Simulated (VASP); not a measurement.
Runs of VASP 6.6.1 on MgSe. The structure is that of space group Fm-3m (No. 225), or close to it. The cells are those of the table. 

```csv
level,spin,cell,k mesh,cutoff (eV),smearing,grid for exact exchange (PRECFOCK),gap on the mesh (eV),pressure (GPa)
PBE,off,"a = 3.854 Å, angles 60.0°, 2 atoms",6 × 6 × 6,600,fermi-dirac 0.05 eV,-,1.80,1.9
r2SCANh+D3(BJ),"collinear, ferromagnetic start","a = 3.854 Å, angles 60.0°, 2 atoms",5 × 5 × 5,580,fermi-dirac 0.1 eV,Normal,3.41,(a)
PBEsol+D3(BJ),off,"a = 3.802 Å, angles 60.0°, 2 atoms",8 × 8 × 8,600,fermi-dirac 0.05 eV,-,1.83,-0.1
PBE,off,"a = 3.854 Å, angles 60.0°, 2 atoms",8 × 8 × 8,600,gaussian 0.027 eV,-,1.80,1.9
PBE,off,"a = 3.854 Å, angles 60.0°, 2 atoms",8 × 8 × 8,600,gaussian 0.026 eV,-,1.80,1.9
```

Alike in all rows: task single point; potentials or basis VASP PAW PBE potentials, release 64 (Se, Mg).

Task: Estimate the missing entries.

Result: (a) -1.4.

Caveats: the PAW data sets were made with another functional, which shifts forces and pressure a little (some runs); three body term missing (some runs).

A k mesh can miss the band edges, and the runs leave out spin-orbit coupling on Se.

Cost: 5 timed runs behind this (inputs of 2 atoms) needed 6.3 s to 15 min of wall time each (median 11 s), on one MPI rank of Intel Xeon 6975P-C or Intel Xeon Platinum 8488C (Sapphire Rapids). The hosts were shared with other jobs, which can slow a run.
